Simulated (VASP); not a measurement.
Set up this calculation in VASP 6.6.1, as the native input.

* Task: relaxation of cell and atoms
* Functional: PBE
* Potentials or basis: VASP PAW PBE potentials, release 64 (Sr_sv, Cl)
* Cutoff: 500 eV
* k mesh: 4 × 4 × 4
* Occupations: gaussian, width 0.1 eV
* Spin: no spin polarisation
* Dipole correction: no
* Further INCAR settings: ALGO = Normal; EDIFF = 1e-07; IBRION = 2; EDIFFG = -0.04; NSW = 90; ISIF = 3

The structure of SrCl lies in POSCAR:

```
SrCl
1.0
    3.8363435900      0.0000000000      0.0000000000
    0.0000000000      3.8363435900      0.0000000000
    0.0000000000      0.0000000000      3.8363435900
Sr Cl
1 1
Direct
    0.5000000000      0.5000000000      0.5000000000
    0.0000000000      0.0000000000      0.0000000000
```

The cell was generated, and may not be a known phase.

The input as run:

INCAR

```
PREC = Accurate ; ENCUT = 500
EDIFF = 1E-7 ; ISMEAR = 0
SIGMA = 0.1 ; LREAL = False
LASPH = True ; NELM = 120
ALGO = Normal ; ISIF = 3
LWAVE = False ; LCHARG = False
GGA = PE ; IBRION = 2
NSW = 90 ; EDIFFG = -0.04
GGA_COMPAT = False ; NELMIN = 4
```

KPOINTS

```
Automatic mesh
0
Gamma
  4 4 4
```

Potentials or basis: VASP PAW PBE potentials, release 64 (Sr_sv, Cl).

Launch:

```bash
$ cat potpaw_PBE.64/Sr_sv/POTCAR potpaw_PBE.64/Cl/POTCAR > POTCAR
$ mpirun -np 1 vasp_std > vasp.out
```

It gave:

```
Relaxed volume                        : 29.58 Å³/atom
Relaxed cell                          : a = 3.897 Å, b = 3.897 Å, c = 3.897 Å, α = 90.00°, β = 90.00°, γ = 90.00°
Space group after relaxing (to 0.1 Å) : Pm-3m (No. 221)
Energy gained by relaxing             : 1.8 meV/atom
Ionic steps                           : 3
Pressure after relaxing               : -0.1 GPa
Band gap on the k mesh                : zero (an odd number of electrons rules out a gap without spin polarisation)
```

Caveat: the k points lie up to 0.40 Å⁻¹ apart in the final cell, too coarse for converged energies and pressures of a metal; an odd number of electrons without spin polarisation forces a metal; a magnetic or distorted state may lie lower.

Run time: 12 s on 1 thread of Intel Xeon 8481C, on a shared host, peak memory 0.16 GiB.
